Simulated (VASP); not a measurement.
A run of VASP 6.6.1 is set up as follows.

Contents of INCAR:

```
SYSTEM = CdBrCl
ALGO = Normal ; DIPOL = 0.5 0.5 0.500
EDIFF = 1E-6 ; ENCUT = 400
GGA = PE ; GGA_COMPAT = .False.
IDIPOL = 3 ; ISIF = 2
ISMEAR = 0 ; IVDW = 12
LASPH = .True. ; LCHARG = .True.
LDIPOL = .True. ; LELF = .True.
LREAL = .False. ; LVACPOTAV = .True.
LVHAR = .True. ; LWAVE = .False.
NBANDS = 20 ; NELM = 120
NELMDL = -8 ; PREC = Accurate
SIGMA = 0.1
```

The input KPOINTS:

```
k-points
0
Gamma
  9 9 1
  0 0 0
```

The input POSCAR:

```
CdBrCl
1.0
    3.7795901290      0.0000000000      0.0000000000
   -1.8897950645      3.2732210676      0.0000000000
    0.0000000000      0.0000000000     32.0000000000
Cd Cl Br
1 1 1
Direct
    0.0000000000      0.0000000000      0.5019277553
    0.3333333333      0.6666666667      0.5516272125
    0.3333333333      0.6666666667      0.4464450322
```

Potentials or basis: VASP PAW PBE potentials, release 64 (Cd, Cl, Br).

Launch:

```console
$ cat potpaw_PBE.64/Cd/POTCAR potpaw_PBE.64/Cl/POTCAR potpaw_PBE.64/Br/POTCAR > POTCAR
$ mpirun -np 1 vasp_std > vasp.out
```

Task: What does it give for the ionisation potential of the upper face?

Result: 7.29 eV.

Task: Predict the dispersion energy per atom.

Result: -0.198 eV.

Forces in eV/Å, atoms in the order of the input:
```
Cd   0.000  0.000  0.001
Cl   0.000  0.000  0.037
Br   0.000  0.000 -0.037
```

Time and hardware: the PBE+D3(BJ) single point behind this (3 atoms in its input) took 3.3 min on one MPI rank of Intel Xeon 8481C. The host was shared with other jobs, which can slow a run.
